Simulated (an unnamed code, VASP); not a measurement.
One calculation of AlCd2, two programs

```
Al Cd
1.0
     0.00000    4.11377    4.11377
     4.11377    0.00000    4.11377
     4.11377    4.11377    0.00000
Al Cd
2 4
Cartesian
  4.1138 4.1138 4.1138
  6.1707 6.1707 6.1707
  1.0284 1.0284 1.0284
  1.0284 3.0853 3.0853
  3.0853 3.0853 1.0284
  3.0853 1.0284 3.0853
```

Alike in both runs: task relaxation of cell and atoms; functional PBE; k mesh 8 × 8 × 8; occupations gaussian, width 0.1 eV; no spin polarisation.

|  | VASP | unnamed code |
| --- | --- | --- |
| version | VASP 6.6.1 | unnamed code |
| potentials or method | VASP PAW PBE potentials, release 64 (Al, Cd) | scalar-relativistic, plane waves, PAW |
| plane-wave cutoff (eV) | 600 | 420 |
| valence electrons in the cell | 54 | 86 |

```tsv
	VASP	unnamed code	unnamed code less VASP
gap on the k mesh at the Fermi level, each at its own relaxed structure (eV)	none	none	-
relaxed volume (Å³/atom)	23.13	23.02	-0.114
relaxed length of the cell vector where the two differ most in proportion (Å)	5.811	5.802	-0.0095
```

A gap of «none» marks a metal or a gap that the smearing closes. VASP's potentials hold 54 valence electrons a cell and the unnamed code's 86, so a difference there can come from the potentials and not from the codes.

Cost of the runs:

|  | VASP | unnamed code |
| --- | --- | --- |
| wall time | not given | 41 s |
| run on | 1 core | 1 thread |
| processor | AMD EPYC 9R45 (Zen 5) | AMD EPYC 7R43 (Zen 3) |
| launch command | `mpirun -np 1 vasp_std > vasp.out` | `dft run input.yaml --threads 1 --pin off --max-ram 2560MiB --backend cpu --events-out ev --progress --plain --runs-dir out` |

Each time is that of a single run on a shared host, so it is rough. The unnamed code's time covers its whole relaxation, of 3 steps. The unnamed code was a development build. These times show the scale of the cost.
